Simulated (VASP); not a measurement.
# CoSn2 (I4/mcm) in VASP: electric field gradients with LDA

Aim: the electric field gradients of CoSn2 with LDA.

Everything below comes from runs of VASP 6.6.1. Logs are shortened: lines on timing, memory, paths and dates and some standing lists are left out, and cuts for length are marked.

### 1 The cell of the first run

It takes space group I4/mcm (No. 140, tetragonal). Conventional cell: a = 6.217 Å, b = 6.217 Å, c = 5.369 Å, α = 90.00°, β = 90.00°, γ = 90.00°. Co (site symmetry 422) has 8 Sn at 2.68 Å and 2 Co at 2.68 Å within 3.5 Å. Sn (site symmetry m2m) has 4 Co at 2.68 Å and 11 Sn at 2.93 to 3.39 Å within 3.5 Å.

### 2 Electric field gradients, LDA

Contents of INCAR:

```
SYSTEM = CoSn2
ALGO     = Fast           ! electronic algorithm
EDIFF    = 1E-8           ! SCF threshold, eV
ENCUT    = 520            ! plane-wave cutoff, eV
ISIF     = 2              ! what is computed and relaxed
ISMEAR   = -1             ! smearing method
LASPH    = .True.         ! aspherical terms in the spheres
LCHARG   = .False.        ! write CHGCAR
LEFG     = .True.       
LREAL    = .False.        ! projectors in reciprocal space
LWAVE    = .False.        ! write WAVECAR
NBANDS   = 46             ! bands
NELM     = 100            ! most SCF steps
PREC     = Accurate       ! precision mode
SIGMA    = 0.15           ! smearing width, eV
```

Contents of KPOINTS:

```
k-points
0
Gamma
  8 8 8
  0 0 0
```

Contents of POSCAR:

```
CoSn2
1.0
   -3.1087049756      3.1087049756      2.6843534204
    3.1087049756     -3.1087049756      2.6843534204
    3.1087049756      3.1087049756     -2.6843534204
Co Sn
2 4
Direct
    0.2500000000      0.2500000000      0.0000000000
    0.7500000000      0.7500000000      0.0000000000
    0.6667387807      0.1667387807      0.8334775613
    0.1667387807      0.3332612193      0.5000000000
    0.3332612193      0.8332612193      0.1665224387
    0.8332612193      0.6667387807      0.5000000000
```

Potentials or basis: VASP PAW LDA potentials, release 64 (Co, Sn_d).

The run is started by

```console
$ cat potpaw_LDA.64/Co/POTCAR potpaw_LDA.64/Sn_d/POTCAR > POTCAR
$ mpirun -np 1 vasp_std > vasp.out
```

OUTCAR:

```text
SYSTEM = CoSn2
   EDIFF = 1E-8
   ENCUT = 520
   ISIF = 2
   ISMEAR = -1
   LASPH = .True.
   LREAL = .False.
   NELM = 100
   PREC = Accurate

 ion  position               nearest neighbor table
   1  0.250  0.250  0.000-   5 2.68   3 2.68   4 2.68   4 2.68   6 2.68   6 2.68   5 2.68   3 2.68
                             2 2.68   2 2.68
   2  0.750  0.750  0.000-   5 2.68   3 2.68   6 2.68   6 2.68   4 2.68   4 2.68   3 2.68   5 2.68
                             1 2.68   1 2.68
   3  0.667  0.167  0.833-   1 2.68   2 2.68   1 2.68   2 2.68   5 2.93   5 3.06   5 3.06   6 3.28
                             4 3.28   4 3.28   6 3.28   6 3.39   4 3.39   4 3.39   6 3.39
   4  0.167  0.333  0.500-   1 2.68   1 2.68   2 2.68   2 2.68   6 2.93   6 3.06   6 3.06   3 3.28
                             5 3.28   5 3.28   3 3.28   3 3.39   5 3.39   3 3.39   5 3.39
   5  0.333  0.833  0.167-   1 2.68   2 2.68   1 2.68   2 2.68   3 2.93   3 3.06   3 3.06   6 3.28
                             4 3.28   6 3.28   4 3.28   4 3.39   6 3.39   6 3.39   4 3.39
   6  0.833  0.667  0.500-   2 2.68   2 2.68   1 2.68   1 2.68   4 2.93   4 3.06   4 3.06   5 3.28
                             3 3.28   3 3.28   5 3.28   5 3.39   3 3.39   3 3.39   5 3.39

  LATTYP: Found a body centered tetragonal cell.
 ALAT       =     6.2174099512
 C/A-ratio  =     0.8634957133

  Lattice vectors:

 A1 = (  -3.1087049756,   3.1087049756,   2.6843534204)
 A2 = (   3.1087049756,  -3.1087049756,   2.6843534204)
 A3 = (   3.1087049756,   3.1087049756,  -2.6843534204)

Analysis of symmetry for initial positions (statically):
=====================================================================
 Subroutine PRICEL returns:
 Original cell was already a primitive cell.

 Routine SETGRP: Setting up the symmetry group for a
 body centered tetragonal supercell.

 Subroutine GETGRP returns: Found 16 space group operations
 (whereof  8 operations were pure point group operations)
 out of a pool of 16 trial point group operations.

The static configuration has the point symmetry C_4h.
 The point group associated with its full space group is D_4h.

Analysis of symmetry for dynamics (positions and initial velocities):
=====================================================================
 Subroutine PRICEL returns:
 Original cell was already a primitive cell.

 Routine SETGRP: Setting up the symmetry group for a
 body centered tetragonal supercell.

 Subroutine GETGRP returns: Found 16 space group operations
 (whereof  8 operations were pure point group operations)
 out of a pool of 16 trial point group operations.

The dynamic configuration has the point symmetry C_4h.
 The point group associated with its full space group is D_4h.

 Subroutine INISYM returns: Found 16 space group operations
 (whereof  8 operations are pure point group operations),
 and found     1 'primitive' translations

----------------------------------------------------------------------------------------

                                     Primitive cell

  volume of cell :     103.7669

  direct lattice vectors                    reciprocal lattice vectors
    -3.108704976  3.108704976  2.684353420     0.000000000  0.160838678  0.186264594
     3.108704976 -3.108704976  2.684353420     0.160838678  0.000000000  0.186264594
     3.108704976  3.108704976 -2.684353420     0.160838678  0.160838678  0.000000000

  length of vectors
     5.151101488  5.151101488  5.151101488     0.246096687  0.246096687  0.227460240

  position of ions in fractional coordinates (direct lattice)
     0.250000000  0.250000000  0.000000000
     0.750000000  0.750000000  0.000000000
     0.666738781  0.166738781  0.833477561
     0.166738781  0.333261219  0.500000000
     0.333261219  0.833261219  0.166522439
     0.833261219  0.666738781  0.500000000

  ion indices of the primitive-cell ions
   primitive index   ion index
                 1           1
                 2           2
                 3           3
                 4           4
                 5           5
                 6           6

----------------------------------------------------------------------------------------

 KPOINTS: k-points

Automatic generation of k-mesh.
 Grid dimensions read from file:
 generate k-points for:    8    8    8

 Generating k-lattice:

  Cartesian coordinates                     Fractional coordinates (reciprocal lattice)
     0.000000000  0.020104835  0.023283074     0.125000000 -0.000000000  0.000000000
     0.020104835  0.000000000  0.023283074    -0.000000000  0.125000000  0.000000000
     0.020104835  0.020104835  0.000000000     0.000000000  0.000000000  0.125000000

  Length of vectors
     0.030762086  0.030762086  0.028432530

  Shift w.r.t. Gamma in fractional coordinates (k-lattice)
     0.000000000  0.000000000  0.000000000

 Subroutine IBZKPT returns following result:
 ===========================================

 Found     59 irreducible k-points:

 Following reciprocal coordinates:
            Coordinates               Weight
  0.000000  0.000000  0.000000      1.000000
  0.125000  0.000000  0.000000      8.000000
  0.250000  0.000000  0.000000      8.000000
  0.375000 -0.000000  0.000000      8.000000
  0.500000  0.000000  0.000000      4.000000
  0.125000  0.125000  0.000000      8.000000
[... 16 lines left out ...]
  0.250000  0.125000  0.125000     16.000000
  0.375000  0.125000  0.125000      8.000000
 [... further k-points ...]
   k-points           NKPTS =     59   k-points in BZ     NKDIM =     59   number of bands    NBANDS=     46
   number of dos      NEDOS =    301   number of ions     NIONS =      6
   total plane-waves  NPLWV =  64000
   dimension x,y,z NGX =    40 NGY =   40 NGZ =   40
   dimension x,y,z NGXF=    80 NGYF=   80 NGZF=   80
   ions per type =               2   4
   NGX,Y,Z   is equivalent  to a cutoff of  12.91, 12.91, 12.91 a.u.
   NGXF,Y,Z  is equivalent  to a cutoff of  25.82, 25.82, 25.82 a.u.
 SYSTEM =  CoSn2
   PREC   = accura    normal or accurate (medium, high low for compatibility)
   ISTART =      0    job   : 0-new  1-cont  2-samecut
   ICHARG =      2    charge: 1-file 2-atom 10-const
   ISPIN  =      1    spin polarized calculation?
   LNONCOLLINEAR =      F non collinear calculations
   LSORBIT =      F    spin-orbit coupling
   LASPH  =      T    aspherical Exc in radial PAW
   ENCUT  =  520.0 eV  38.22 Ry    6.18 a.u.   9.58  9.58  9.58*2*pi/ulx,y,z
   NELM   =    100;   NELMIN=  2; NELMDL= -5     # of ELM steps
   EDIFF  = 0.1E-07   stopping-criterion for ELM
   LREAL  =      F    real-space projection
   EDIFFG = 0.1E-06   stopping-criterion for IOM
   NSW    =      0    number of steps for IOM
   IBRION =     -1    ionic relax: 0-MD 1-quasi-New 2-CG
   NFREE  =      0    steps in history (QN), initial steepest desc. (CG)
   ISIF   =      2    stress and relaxation
   ISYM   =      2    0-nonsym 1-usesym 2-fastsym
   POTIM  = 0.5000    time-step for ionic-motion
   TEBEG  =    0.0;   TEEND  =   0.0 temperature during run
   PSTRESS=    0.0 pullay stress
   NELECT =      74.0000    total number of electrons
   NUPDOWN=      -1.0000    fix difference up-down
   EMIN   =  10.00;   EMAX   =-10.00  energy-range for DOS
   EFERMI =   0.00;   METHOD = LEGACY
   ISMEAR =    -1;   SIGMA  =   0.15  broadening in eV -4-tet -1-fermi 0-gaus
   EFERMI_NEDOS =   21; number of points for ismear=-14 and -15
   IALGO  =     68    algorithm
   IMIX   =      4    mixing-type and parameters
     AMIX     =   0.40;   BMIX     =  1.00
     AMIX_MAG =   1.60;   BMIX_MAG =  1.00
  volume/ion in A,a.u.               =      17.29       116.71
  Fermi-wavevector in a.u.,A,eV,Ry     =   1.462623  2.763957 29.106496  2.139267
  Thomas-Fermi vector in A             =   2.578815
   LORBIT       =      0    0 simple, 1 ext, 2 COOP (PROOUT), +10 PAW based schemes
   GGA     = CA    functional components
   LHFCALC =     F    Hartree Fock is set to
   AEXX    =    0.0000 exact exchange contribution
   IVDW    =     0    specifies the selected vdW correction
   LEPSILON=     F    determine dielectric tensor
   LRPA    =     F    only Hartree local field effects (RPA)
 non-spin polarized calculation
 RMM-DIIS sequential band-by-band and
  energy-cutoff  :      520.00
  volume of cell :      103.77
 maximum number of plane-waves:      2826
 NGX is ok and might be reduce to    40
   NGX = 19   NGY = 19   NGZ = 19

 number of electron      73.9999991 magnetization

 Free energy of the ion-electron system (eV)
  ---------------------------------------------------
  ext. energy  EPLUGINS =         0.00000000
  ---------------------------------------------------
  free energy    TOTEN  =       -35.25689087 eV

  energy without entropy =      -35.01897105  energy(sigma->0) =      -35.13793096

 E-fermi :  11.1680     XC(G=0): -12.3531

 val. band max:       11.1677262839   @ k =  -0.2500  -0.2500   0.1250
 cond. band min:      11.1752112552   @ k =   0.2500   0.1250   0.1250
 fundamental gap:      0.0074849713
 Fermi energy:        11.1680150975

 k-point     1 :       0.0000    0.0000    0.0000
  band No.  band energies     occupation
      1     -10.3921      2.00000
      2     -10.3647      2.00000
      3     -10.3341      2.00000
      4     -10.3341      2.00000
      5     -10.3328      2.00000
      6     -10.3314      2.00000
[... 38 lines left out ...]
     45      16.2763      0.00000
     46      16.7942      0.00000
[... 1086 lines left out ...]
      6     -10.3131      2.00000
[... 38 lines left out ...]
     45      15.5155      0.00000
     46      15.5155      0.00000

 [... further k-points ...]
[... 5 lines left out ...]
  --------------------------------------------------------------------------------------
  -------------------------------------------------------------------------------------
  Total        0.0799005      0.0799005      0.1092913      0.0000000     -0.0000000      0.0000000
  in kB        1.2336765      1.2336765      1.6874752      0.0000000     -0.0000000      0.0000000
  external PRESSURE =       1.3849427 kB  Pullay stress =       0.0000000 kB

 VOLUME and BASIS-vectors are now :
 -----------------------------------------------------------------------------
  energy-cutoff  :      520.00
  volume of cell :      103.77
      direct lattice vectors                 reciprocal lattice vectors
    -3.108704976  3.108704976  2.684353420     0.000000000  0.160838678  0.186264594
     3.108704976 -3.108704976  2.684353420     0.160838678  0.000000000  0.186264594
     3.108704976  3.108704976 -2.684353420     0.160838678  0.160838678  0.000000000

 POSITION                                       TOTAL-FORCE (eV/Angst)
 -----------------------------------------------------------------------------------
      0.00000      0.00000      1.34218        -0.000000      0.000000      0.000000
      0.00000      0.00000      4.02653        -0.000000      0.000000      0.000000
      1.03668      4.14539      0.00000         0.004758      0.004758      0.000000
      2.07202      1.03668      0.00000        -0.004758      0.004758      0.000000
      2.07202     -1.03668      2.68435        -0.004758     -0.004758     -0.000000
      1.03668      2.07202      2.68435         0.004758     -0.004758      0.000000
 -----------------------------------------------------------------------------------
    total drift:                               -0.000000     -0.000000      0.000000

  FREE ENERGIE OF THE ION-ELECTRON SYSTEM (eV)
  ---------------------------------------------------
  free  energy   TOTEN  =       -35.2568908723 eV

  energy  without entropy=      -35.0189710465  energy(sigma->0) =      -35.13793096

 Electric field gradients (V/A^2)
---------------------------------------------------------------------
 ion       V_xx      V_yy      V_zz      V_xy      V_xz      V_yz
---------------------------------------------------------------------
   1       1.719     1.719    -3.438    -0.002    -0.002    -0.002
   2       1.719     1.719    -3.438    -0.002    -0.002    -0.002
   3     -31.188   -31.188    62.376    75.213    -0.001    -0.001
   4     -31.188   -31.188    62.375   -75.215    -0.001    -0.001
   5     -31.188   -31.188    62.376    75.213    -0.001    -0.001
   6     -31.188   -31.188    62.375   -75.215    -0.001    -0.001
---------------------------------------------------------------------

 Electric field gradients after diagonalization (V/A^2)
 (convention: |V_zz| > |V_xx| > |V_yy|)
----------------------------------------------------------------------
 ion       V_xx      V_yy      V_zz     asymmetry (V_yy - V_xx)/ V_zz
----------------------------------------------------------------------
   1       1.721     1.717    -3.438       0.001
   2       1.721     1.717    -3.438       0.001
   3      62.376    44.025  -106.401       0.172
   4      62.375    44.027  -106.403       0.172
   5      62.376    44.025  -106.401       0.172
   6      62.375    44.027  -106.403       0.172
----------------------------------------------------------------------

           NMR quadrupolar parameters

 Cq : quadrupolar parameter    Cq=e*Q*V_zz/h
 eta: asymmetry parameters     (V_yy - V_xx)/ V_zz
 Q  : nuclear electric quadrupole moment in mb (millibarn)
----------------------------------------------------------------------
 ion       Cq(MHz)       eta       Q (mb)
----------------------------------------------------------------------
   1      -0.008       0.001       1.000
   2      -0.008       0.001       1.000
   3      -0.257       0.172       1.000
   4      -0.257       0.172       1.000
   5      -0.257       0.172       1.000
   6      -0.257       0.172       1.000
----------------------------------------------------------------------
```

It took 7.7 min on 1 thread of Intel Xeon Platinum 8375C at 2.90GHz (Ice Lake), shared host; peak memory 0.35 GiB.

Results:

```yaml
Free_energy: -35.2569 eV
Pressure: 0.1 GPa
Largest_force: 0.007 eV/Å
Band_gap_on_the_k_mesh: zero (bands 37 and 38 overlap by 1.76 eV)
Largest_electric_field_gradient_by_atom: Co -3.4; Sn -106.4 V/Å²
```

Forces in eV/Å, atoms in the order of the input:
```
Co   0.000  0.000  0.000
Co   0.000  0.000  0.000
Sn   0.005  0.005  0.000
Sn  -0.005  0.005  0.000
Sn  -0.005 -0.005  0.000
Sn   0.005 -0.005  0.000
```

Levels at points of the mesh, in eV from the Fermi level:
```csv
k point,band 34,band 35,band 36,band 37,band 38,band 39,band 40,band 41
"(0.00, 0.00, 0.00)",-1.36,-1.24,-1.11,-0.66,-0.66,0.42,0.52,0.52
"(0.50, 0.00, 0.00)",-1.10,-0.78,-0.78,0.22,0.22,2.00,2.00,3.38
"(0.50, 0.50, 0.00)",-1.21,-1.13,-0.79,-0.65,0.72,0.89,1.50,3.01
"(0.50, 0.50, 0.50)",-0.77,-0.77,0.24,0.26,1.70,2.74,2.78,2.78
```

Electric field gradients, principal values (V/Å²):
```csv
atom,least,middle,greatest (by size)
1 Co,1.717,1.721,-3.438
2 Co,1.717,1.721,-3.438
3 Sn,44.025,62.376,-106.401
4 Sn,44.027,62.375,-106.403
5 Sn,44.025,62.376,-106.401
6 Sn,44.027,62.375,-106.403
```

Caveat: without QUAD_EFG the Cq values of the log hold for a quadrupole moment of 1 mb, not for the nuclei; spin-orbit coupling is left out, which moves the levels of the heavy elements; the run has no spin polarisation. Spin polarisation is off, so any magnetic state and its effect on volume and gap are missing.
